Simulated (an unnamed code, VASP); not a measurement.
# NaTlTe2: VASP beside the unnamed code

Contents of POSCAR:

```
NaTlTe2
1.0
    4.6804829889      0.0000000000      0.0000000000
    0.0000000000      4.6804829889      0.0000000000
    0.0000000000      0.0000000000      7.4964354625
Na Te Tl
1 2 1
Direct
    0.0000000000      0.0000000000      0.0000000000
    0.0000000000      0.5000000000      0.2685705920
    0.5000000000      0.0000000000      0.7314294080
    0.5000000000      0.5000000000      0.5000000000
```

File INCAR.step1:

```
PREC     = Accurate       # precision mode
ENCUT    = 520            # plane-wave cutoff, eV
ISMEAR   = -1             # smearing method
SIGMA    = 0.02           # smearing width, eV
LREAL    = False          # projectors in reciprocal space
LASPH    = True           # aspherical terms in the spheres
NELM     = 100            # most SCF steps
NBANDS   = 24             # bands
GGA      = PE             # functional
ALGO     = Normal         # electronic algorithm
EDIFF    = 1E-4           # SCF threshold, eV
LWAVE    = True           # write WAVECAR
LCHARG   = False          # write CHGCAR
```

File INCAR.step2:

```
PREC     = Accurate       # precision mode
ENCUT    = 520            # plane-wave cutoff, eV
EDIFF    = 1E-7           # SCF threshold, eV
ISMEAR   = -1             # smearing method
SIGMA    = 0.02           # smearing width, eV
LREAL    = False          # projectors in reciprocal space
LASPH    = True           # aspherical terms in the spheres
NELM     = 100            # most SCF steps
ALGO     = Normal         # electronic algorithm
ISIF     = 2              # what is computed and relaxed
LWAVE    = False          # write WAVECAR
LCHARG   = False          # write CHGCAR
METAGGA  = R2SCAN         # meta-GGA
LMIXTAU  = True         
NBANDS   = 24             # bands
ISTART   = 1
```

The input KPOINTS:

```
Automatic mesh
0
Gamma
  4 4 4
```

Input for the unnamed code:

```yaml
crystal:
  lattice:
    - [4.6804829889, 0.0, 0.0]
    - [0.0, 4.6804829889, 0.0]
    - [0.0, 0.0, 7.4964354625]
  atoms:
    - { symbol: Na, position: [0.0, 0.0, 0.0] }
    - { symbol: Te, position: [0.0, 0.5, 0.268570592] }
    - { symbol: Tl, position: [0.5, 0.5, 0.5] }
    - { symbol: Te, position: [0.5, 0.0, 0.731429408] }
kpoints:
  mp_grid: { grid: [4, 4, 4] }
hamiltonian:
  xc: r2scan
scf:
  occupations: { method: fermi_dirac, width: 0.02 }
  n_extra_bands: 5
output:
  forces: true
  stress: true
  eigenvalues: true
```

Alike in both runs: task single point; functional r2SCAN; k mesh 4 × 4 × 4; occupations fermi-dirac, width 0.02 eV; no spin polarisation.

|  | VASP | unnamed code |
| --- | --- | --- |
| version | VASP 6.6.1 | unnamed code |
| potentials or method | VASP PAW PBE potentials, release 64 (Na_pv, Te, Tl_d) | plane waves, PAW |
| plane-wave cutoff (eV) | 520 | 500 |
| valence electrons in the cell | 32 | 54 |

The unnamed code gave:

| Quantity | Value |
| --- | --- |
| pressure (GPa) | -0.6 |
| rms of the force components (eV/Å) | 0.038 |

**Question.** Estimate VASP's values.

**Answer.** Pressure (GPa): -0.7; rms of the force components (eV/Å): 0.034.

VASP's potentials were made for PBE, not for r2SCAN. With one functional, cell and mesh, what is left measures potentials, basis and numerics. VASP's potentials hold 32 valence electrons a cell and the unnamed code's 54, so a difference there can come from the potentials and not from the codes.

Neither program's run includes spin-orbit coupling.

How long it took:

- unnamed code: 7.4 s of wall time on 2 threads of an Arm Neoverse V2, started by `dft run input.yaml --threads 2 --pin off --max-ram 2764MiB --backend cpu --events-out ev --progress --plain --runs-dir out`.

Each run was timed once on a host shared with other jobs, which can slow it. A time includes anything else that the run computed. The unnamed code was a development build.
